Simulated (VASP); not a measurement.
## AgAt: single point with r2SCAN

AgAt:

```
Ag At
1.0
     0.00000    3.38084    3.38084
     3.38084    0.00000    3.38084
     3.38084    3.38084    0.00000
Ag At
1 1
Direct
  0.00000 0.00000 0.00000
  0.75000 0.75000 0.75000
```

```
Program                : VASP 6.6.1
Task                   : single point
Functional             : r2SCAN
Potentials or basis    : VASP PAW PBE potentials, release 64 (Ag, At)
Cutoff                 : 520 eV
k mesh                 : 8 × 8 × 8
Occupations            : gaussian, width 0.05 eV
Spin                   : no spin polarisation
Dipole correction      : no
Further INCAR settings : ALGO = Normal; EDIFF = 1e-06; NBANDS = 16
```

The pressure is -0.1 GPa and the band gap on the k mesh is 0.88 eV. The valence electrons inside the program's atomic spheres are Ag 9.81; At 5.18.

Levels at points of the mesh, in eV from the valence-band top:
```csv
k point,band 5,band 6,band 7,band 8,band 9,band 10,band 11,band 12,band 13,band 14
"(0.00, 0.00, 0.00)",-3.12,-3.12,0.00,0.00,0.00,0.88,6.10,6.10,6.10,8.32
"(0.50, 0.00, 0.00)",-3.11,-3.11,-3.05,-0.67,-0.67,2.62,6.49,6.49,7.27,8.90
"(0.50, 0.50, 0.00)",-3.07,-3.07,-2.62,-1.69,-1.69,3.58,3.95,8.69,9.77,9.77
```

Run time: 88 s on 1 thread of Intel(R) Xeon(R) Platinum 8488C (Sapphire Rapids) (shared host), peak memory 0.23 GiB.

Caveat: the PAW data sets were made with another functional, which shifts forces and pressure a little; spin-orbit coupling is left out, which moves the levels of the heavy elements.
